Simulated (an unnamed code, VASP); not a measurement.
## YIn3N4: VASP beside the unnamed code

The input POSCAR:

```
YIn3N4
1.0
    3.5805900987      0.0000000000      0.0000000000
   -1.7902950493      3.1008819860      0.0000000000
    0.0000000000      0.0000000000     11.3442396548
In Y N
3 1 4
Direct
    0.3333333333      0.6666666667      0.0036310878
    0.3333333333      0.6666666667      0.4937375153
    0.6666666667      0.3333333333      0.2485443769
    0.6666666667      0.3333333333      0.7444722951
    0.3333333333      0.6666666667      0.1934604136
    0.3333333333      0.6666666667      0.6825012047
    0.6666666667      0.3333333333      0.4386406405
    0.6666666667      0.3333333333      0.9450124660
```

INCAR.step1

```
SYSTEM = YIn3N4
ALGO = Normal
EDIFF = 1E-4
ENCUT = 520
GGA = PE
ISMEAR = 0
LASPH = .True.
LCHARG = .False.
LREAL = .False.
LWAVE = .True.
NBANDS = 45
NELM = 60
PREC = Accurate
SIGMA = 0.01
```

Contents of INCAR.step2:

```
SYSTEM = YIn3N4
ALGO = Normal
EDIFF = 1E-6
ENCUT = 520
ISIF = 2
ISMEAR = 0
ISTART = 1
LASPH = .True.
LCHARG = .True.
LELF = .True.
LMIXTAU = .True.
LREAL = .False.
LVHAR = .True.
LWAVE = .False.
METAGGA = R2SCAN
NBANDS = 45
NELM = 60
PREC = Accurate
SIGMA = 0.01
```

File KPOINTS:

```
k-points
0
Gamma
  6 6 2
  0 0 0
```

Input for the unnamed code:

```yaml
crystal:
  lattice:
    - [3.5805900987, 0.0, 0.0]
    - [-1.7902950493, 3.100881986, 0.0]
    - [0.0, 0.0, 11.3442396548]
  atoms:
    - { symbol: In, position: [0.3333333333, 0.6666666667, 0.0036310878] }
    - { symbol: In, position: [0.3333333333, 0.6666666667, 0.4937375153] }
    - { symbol: In, position: [0.6666666667, 0.3333333333, 0.2485443769] }
    - { symbol: "Y", position: [0.6666666667, 0.3333333333, 0.7444722951] }
    - { symbol: "N", position: [0.3333333333, 0.6666666667, 0.1934604136] }
    - { symbol: "N", position: [0.3333333333, 0.6666666667, 0.6825012047] }
    - { symbol: "N", position: [0.6666666667, 0.3333333333, 0.4386406405] }
    - { symbol: "N", position: [0.6666666667, 0.3333333333, 0.945012466] }
kpoints:
  mp_grid: { grid: [6, 6, 2] }
hamiltonian:
  xc: r2scan
scf:
  occupations: { method: fixed }
  n_extra_bands: 6
output:
  forces: true
  stress: true
  eigenvalues: true
```

Alike in both runs: task single point; functional r2SCAN; k mesh 6 × 6 × 2; no spin polarisation.

|  | VASP | unnamed code |
| --- | --- | --- |
| version | VASP 6.6.1 | unnamed code |
| potentials or method | VASP PAW PBE potentials, release 64 (In_d, Y_sv, N) | plane waves, PAW |
| plane-wave cutoff (eV) | 520 | 500 |
| occupations | gaussian, width 0.01 eV | fixed |
| valence electrons in the cell | 70 | 70 |

```tsv
	VASP	unnamed code	unnamed code less VASP
gap on the k mesh at the Fermi level (eV)	0.79	0.77	-0.018
pressure (GPa)	4.6	4.3	-0.34
traceless stress, the component that is largest in VASP (GPa)	-0.13	-0.16	-0.033
rms of the force components (eV/Å)	0.029	0.027	-0.0014
```

VASP's potentials were made for PBE, not for r2SCAN. Atom by atom the forces differ by 0.008 eV/Å (rms over components).

Run times:

- unnamed code: 9 s of wall time on 2 threads of an Arm Neoverse V2, started by `dft run input.yaml --threads 2 --pin off --max-ram 3686MiB --backend cpu --events-out ev --progress --plain --runs-dir out`.

Each time is that of a single run on a shared host, so it is rough. A time includes anything else that the run computed. The unnamed code was a development build. These times show the scale of the cost.
